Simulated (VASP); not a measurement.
A run of VASP 6.6.1 is set up as follows.

INCAR

```
SYSTEM = Y
PREC = Accurate ; ENCUT = 500
EDIFF = 1E-6 ; ISMEAR = 0
SIGMA = 0.1 ; LREAL = .FALSE.
LASPH = .TRUE. ; NELM = 120
ALGO = Normal ; ISIF = 2
LWAVE = .FALSE. ; LCHARG = .FALSE.
GGA = PS ; NBANDS = 12
GGA_COMPAT = .FALSE.
```

Contents of KPOINTS:

```
regular mesh
0
G
  6 6 6
  0 0 0
```

POSCAR

```
Y
1.0
   -1.7583039394      1.7583039394      2.4899921789
    1.7583039394     -1.7583039394      2.4899921789
    1.7583039394      1.7583039394     -2.4899921789
Y
1
Direct
    0.0000000000      0.0000000000      0.0000000000
```

Potentials or basis: VASP PAW PBE potentials, release 64 (Y_sv).

The run is started by

```bash
$ cat potpaw_PBE.64/Y_sv/POTCAR > POTCAR
$ mpirun -np 1 vasp_std > vasp.out
```

Question: Estimate the pressure.

Answer: -0.2 GPa.

Question: Estimate the band gap on the k mesh.

Answer: Zero (an odd number of electrons rules out a gap without spin polarisation).

Caveat: the k points lie up to 0.36 Å⁻¹ apart, too coarse for converged energies and pressures of a metal; the PAW data sets were made with another functional, which shifts forces and pressure a little.

Time and hardware: the PBEsol single point behind this needed 12 s of wall time on one MPI rank of Intel Xeon 8481C. The host was shared, so the time is rough.
